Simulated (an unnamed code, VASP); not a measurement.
# One calculation of CoSi2, two programs

```xyz
3
Lattice="0.0000 2.6802 2.6802 2.6802 0.0000 2.6802 2.6802 2.6802 0.0000" Properties=species:S:1:pos:R:3 pbc="T T T"
Co    0.0000   -0.0558    0.0000
Si    1.2991    1.3986    1.3401
Si    4.0613    4.0788    4.0203
```

Change from the starting cell: mode 4 frozen in at -0.041 Å and mode 8 at -0.059 Å (largest displacements).

Alike in both runs: task single point; functional PBE; k mesh 12 × 12 × 12; occupations gaussian, width 0.15 eV; no spin polarisation.

|  | VASP | unnamed code |
| --- | --- | --- |
| version | VASP 6.6.1 | unnamed code |
| potentials or method | VASP PAW PBE potentials, release 64 (Co, Si) | scalar-relativistic, plane waves, PAW |
| plane-wave cutoff (eV) | 520 | 520 |
| valence electrons in the cell | 17 | 25 |

```csv
,VASP,unnamed code,unnamed code less VASP
gap on the k mesh at the Fermi level (eV),none,none,-
pressure (GPa),1.1,1.3,+0.20
"traceless stress, the component that is largest in VASP (GPa)",3.07,3.07,-0.001
rms of the force components (eV/Å),0.592,0.589,-0.0022
```

Atom by atom the forces differ by 0.003 eV/Å (rms over components). A gap of «none» marks a metal or a gap that the smearing closes. The functional is the same, so the differences come from potentials, cutoffs and numerics. VASP's potentials hold 17 valence electrons a cell and the unnamed code's 25, so a difference there can come from the potentials and not from the codes.

Time and hardware:

- unnamed code: 36 s of wall time on 2 threads of an Arm Neoverse N1, started by `dft run input.yaml --threads 2 --pin off --max-ram 4096MiB --backend cpu --events-out ev --progress --plain --runs-dir out`.

Each time is that of a single run on a host shared with other jobs, which can slow it. A run may also have computed things that aren't shown. The unnamed code was a development build. These times show the scale of the cost.
